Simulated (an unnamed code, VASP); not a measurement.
# Two plane-wave programs on SnSO

```
Sn O S
1.0
     3.44441    0.00000    0.00000
    -1.72220    2.98294    0.00000
     0.00000    0.00000   29.11079
Sn O S
1 1 1
Cartesian
  0.0000 0.0000 9.2003
  0.0000 1.9886 10.1138
  1.7222 0.9943 7.6859
```

Change from the starting cell: hydrostatic strain +0.5%.

Alike in both runs: task single point; functional r2SCAN; k mesh 12 × 12 × 1; no spin polarisation.

|  | VASP | unnamed code |
| --- | --- | --- |
| version | VASP 6.6.1 | unnamed code |
| potentials or method | VASP PAW PBE potentials, release 64 (Sn_d, O, S) | plane waves, PAW |
| plane-wave cutoff (eV) | 520 | 500 |
| occupations | gaussian, width 0.01 eV | fixed |
| valence electrons in the cell | 26 | 26 |

|  | VASP | unnamed code | unnamed code less VASP |
| --- | --- | --- | --- |
| gap on the k mesh at the Fermi level (eV) | 1.28 | 1.30 | +0.019 |
| rms of the force components (eV/Å) | 0.039 | 0.001 | -0.0387 |

VASP's potentials were made for PBE, not for r2SCAN. Atom by atom the forces differ by 0.040 eV/Å (rms over components).

Time and hardware:

|  | VASP | unnamed code |
| --- | --- | --- |
| wall time | not given | 8.4 s |
| run on | 1 core | 4 threads |
| processor | Intel Xeon 6975P-C (Granite Rapids) | Arm Neoverse V2 |
| launch command | `mpirun -np 1 vasp_std > vasp.out` | `dft run input.yaml --threads 4 --pin off --max-ram 5529MiB --backend cpu --events-out ev --progress --plain --runs-dir out` |

Each run was timed once on a host shared with other jobs, which can slow it. A time includes anything else that the run computed. The unnamed code was a development build.
